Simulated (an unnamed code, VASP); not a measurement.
# Ti3N: VASP beside the unnamed code

```
CELL_PARAMETERS angstrom
4.60374 0.00000 0.00000
-2.30187 3.98696 0.00000
0.00000 0.00000 22.49682
ATOMIC_POSITIONS crystal
Ti 0.66667 0.33333 0.17780
Ti 0.33333 0.66667 0.21957
Ti 0.00000 0.00000 0.26135
Ti 0.66667 0.33333 0.29805
Ti 0.33333 0.66667 0.33046
Ti 0.00000 0.00000 0.37769
N 0.82744 0.17256 0.45592
N 0.17256 0.82744 0.45592
```

Alike in both runs: task single point; functional PBE; k mesh 6 × 6 × 1; occupations gaussian, width 0.1 eV; no spin polarisation.

```csv
,VASP,unnamed code
version,VASP 6.6.1,unnamed code
potentials or method,"VASP PAW PBE potentials, release 64 (Ti_sv, N)","scalar-relativistic, plane waves, PAW"
plane-wave cutoff (eV),520,420
valence electrons in the cell,82,82
```

|  | VASP | unnamed code | unnamed code less VASP |
| --- | --- | --- | --- |
| gap on the k mesh at the Fermi level (eV) | none | none | - |
| rms of the force components (eV/Å) | 1.540 | 1.548 | +0.0079 |

Atom by atom the forces differ by 0.009 eV/Å (rms over components). A gap of «none» marks a metal or a gap that the smearing closes. With one functional, cell and mesh, what is left measures potentials, basis and numerics.

Run times:

- unnamed code: 41 s of wall time on 1 thread of an Arm Neoverse V2, started by `dft run input.yaml --threads 1 --pin off --max-ram 3072MiB --backend cpu --events-out ev --progress --plain --runs-dir out`.

Each time is that of a single run on a host shared with other jobs, which can slow it. A run may also have computed things that aren't shown. The unnamed code was a development build. These times show the scale of the cost.
